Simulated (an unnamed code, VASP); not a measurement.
## Two plane-wave programs on Ga2Te2Pd

```
CELL_PARAMETERS angstrom
0.00170 0.01334 -3.86266
-3.83023 -4.03411 0.01454
-7.70593 8.11249 -0.02396
ATOMIC_POSITIONS crystal
Ga 0.99768 0.68400 0.65665
Ga 0.99209 0.68414 0.15708
Ga 0.00705 0.31607 0.84350
Ga 0.00277 0.31645 0.34328
Te 0.50272 0.74640 0.87255
Te 0.50062 0.74654 0.37201
Te 0.49606 0.25351 0.62743
Te 0.50071 0.25314 0.12765
Pd 0.00157 0.99983 0.00012
Pd 0.99872 0.99993 0.49975
```

Change from the starting cell: cell x2, atoms moved at random (sigma 0.15 Å) and cell strained at random (1.5 %), then relaxed without symmetry.

Alike in both runs: functional PBE; k mesh 6 × 4 × 2; occupations gaussian, width 0.2 eV; no spin polarisation.

The unnamed code relaxed the structure, and its values are those at the end. VASP's run is a single point on that final structure, the one shown.

|  | VASP | unnamed code |
| --- | --- | --- |
| version | VASP 6.6.1 | unnamed code |
| potentials or method | VASP PAW PBE potentials, release 64 (Ga_d, Te, Pd) | scalar-relativistic, plane waves, PAW |
| plane-wave cutoff (eV) | 500 | 420 |
| valence electrons in the cell | 96 | 152 |

|  | VASP | unnamed code | unnamed code less VASP |
| --- | --- | --- | --- |
| gap on the k mesh at the Fermi level (eV) | none | none | - |
| pressure (GPa) | 0.1 | 0.1 | +0.01 |
| rms of the force components (eV/Å) | 0.008 | 0.008 | -0.0003 |

A gap of «none» marks a metal or a gap that the smearing closes. The functional is the same, so the differences come from potentials, cutoffs and numerics. VASP's potentials hold 96 valence electrons a cell and the unnamed code's 152, so a difference there can come from the potentials and not from the codes.

Spin-orbit coupling is off throughout.

Cost of the runs:

- unnamed code: 5.7 min of wall time on 1 thread of an Intel Xeon Platinum 8488C (Sapphire Rapids), started by `dft run input.yaml --threads 1 --pin off --max-ram 2560MiB --backend cpu --events-out ev --progress --plain --runs-dir out`.

Each run was timed once on a shared host, so it is rough. The unnamed code's time covers its whole relaxation, of 7 steps. The unnamed code was a development build.
